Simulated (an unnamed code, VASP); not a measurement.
# Two plane-wave programs on SrW2

INCAR

```
SYSTEM = SrW2
  ALGO = Normal
  EDIFF = 1E-6
  EDIFFG = -0.04
  ENCUT = 600
  GGA = PE
  IBRION = 2
  ISIF = 3
  ISMEAR = 0
  LASPH = .TRUE.
  LCHARG = .FALSE.
  LREAL = .FALSE.
  LWAVE = .FALSE.
  NELM = 60
  NSW = 90
  PREC = Accurate
  SIGMA = 0.1
```

The input KPOINTS:

```
k-points
0
G
  6 6 2
  0 0 0
```

The input POSCAR:

```
SrW2
1.0
    3.6454817700      0.0000000000      0.0000000000
   -1.8227408800      3.1570798200      0.0000000000
    0.0000000000      0.0000000000      7.7560539500
Sr W
1 2
Direct
    0.0000000000      0.0000000000      0.5000000000
    0.3333333300      0.6666666700      0.8707451600
    0.6666666700      0.3333333300      0.1292548400
```

Input for the unnamed code:

```yaml
crystal:
  lattice:
    - [3.64548177, 0.0, 0.0]
    - [-1.82274088, 3.15707982, 0.0]
    - [0.0, 0.0, 7.75605395]
  atoms:
    - { symbol: Sr, position: [0.0, 0.0, 0.5] }
    - { symbol: W, position: [0.33333333, 0.66666667, 0.87074516] }
    - { symbol: W, position: [0.66666667, 0.33333333, 0.12925484] }
basis:
  ecutwfc: 420
kpoints:
  mp_grid: { grid: [6, 6, 2] }
hamiltonian:
  xc: pbe
scf:
  occupations: { method: gaussian, width: 0.1 }
  lower_state_search: "off"
output:
  forces: true
  stress: true
  eigenvalues: true
relax:
  adjacent_minimum: "off"
  f_tol: 0.04
  max_steps: 70
  cell: { stress_tol: 0.4 }
```

Alike in both runs: task relaxation of cell and atoms; functional PBE; k mesh 6 × 6 × 2; occupations gaussian, width 0.1 eV; no spin polarisation.

|  | VASP | unnamed code |
| --- | --- | --- |
| version | VASP 6.6.1 | unnamed code |
| potentials or method | VASP PAW PBE potentials, release 64 (Sr_sv, W_sv), cutoff 600 eV | scalar-relativistic, plane waves, PAW |
| valence electrons in the cell | 38 | 38 |

|  | VASP | unnamed code | unnamed code less VASP |
| --- | --- | --- | --- |
| gap on the k mesh at the Fermi level, each at its own relaxed structure (eV) | none | none | - |
| relaxed volume (Å³/atom) | 23.01 | 22.91 | -0.105 |
| relaxed cell length with the largest relative difference (Å) | 7.457 | 7.430 | -0.0270 |

A gap of «none» marks a metal or a gap that the smearing closes.

The k mesh is coarse, so the values compare programs but aren't converged. Neither program's run includes spin-orbit coupling. Noted on VASP's run: the volume moved by over 15 %.

How long it took:

|  | unnamed code | VASP |
| --- | --- | --- |
| wall time | 15 s | not given |
| run on | 1 thread | 1 core |
| processor | Arm Neoverse V2 | Intel Xeon Platinum 8488C (Sapphire Rapids) |
| launch command | `dft run input.yaml --threads 1 --pin off --max-ram 2048MiB --backend cpu --events-out ev --progress --plain --runs-dir out` | `mpirun -np 1 vasp_std > vasp.out` |

Each run was timed once on a shared host, so it is rough. The unnamed code's time covers its whole relaxation, of 8 steps. The unnamed code was a development build.
